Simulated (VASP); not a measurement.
Set up this calculation in VASP 6.6.1, as the native input.

| Quantity | Value |
| --- | --- |
| Task | single point |
| Functional | PBE |
| Dispersion | D3(BJ) |
| Potentials or basis | VASP PAW PBE potentials, release 64 (C, O, H) |
| Cutoff | 520 eV |
| k mesh | 3 × 3 × 1 |
| Occupations | gaussian, width 0.1 eV |
| Spin | no spin polarisation |
| Dipole correction | yes |
| Further INCAR settings | ALGO = Normal; EDIFF = 1e-06; NBANDS = 16; NELMDL = -8 |

The structure of COH4 lies in POSCAR:

```
H4CO
1.0
    6.3187499324      0.0000000000      0.0000000000
    0.0000000000      6.3187499324      0.0000000000
    0.0000000000      0.0000000000     26.7139499324
C O H
1 1 4
Direct
    0.8273409840      0.8934276260      0.6506578662
    0.6868224689      0.8451294406      0.6093307473
    0.9393467674      1.0184835074      0.6396904302
    0.9143011296      0.7473470726      0.6586002717
    0.7324469661      0.9413321642      0.6831987764
    0.5895190021      0.9668996621      0.6009782961
```

One way to write it, as run:

INCAR

```
SYSTEM = H4CO
ALGO = Normal
DIPOL = 0.5 0.5 0.640
EDIFF = 1E-6
ENCUT = 520
GGA = PE
GGA_COMPAT = .FALSE.
IDIPOL = 3
ISIF = 2
ISMEAR = 0
IVDW = 12
LASPH = .TRUE.
LCHARG = .FALSE.
LDIPOL = .TRUE.
LREAL = .FALSE.
LWAVE = .FALSE.
NBANDS = 16
NELM = 120
NELMDL = -8
PREC = Accurate
SIGMA = 0.1
```

KPOINTS

```
k-points
0
G
  3 3 1
  0 0 0
```

Potentials or basis: VASP PAW PBE potentials, release 64 (C, O, H).

Launch:

```sh
$ cat potpaw_PBE.64/C/POTCAR potpaw_PBE.64/O/POTCAR potpaw_PBE.64/H/POTCAR > POTCAR
$ mpirun -np 1 vasp_std > vasp.out
```

It gave:

```json
{"Largest force": "1.737 eV/Å", "Gap between the frontier levels": "4.90 eV (least direct gap 4.91 eV)", "Dispersion energy per atom": "-0.010 eV"}
```

It took 3.2 min on 1 thread of Intel Xeon 8481C, with other jobs on the host, peak memory 0.91 GiB.
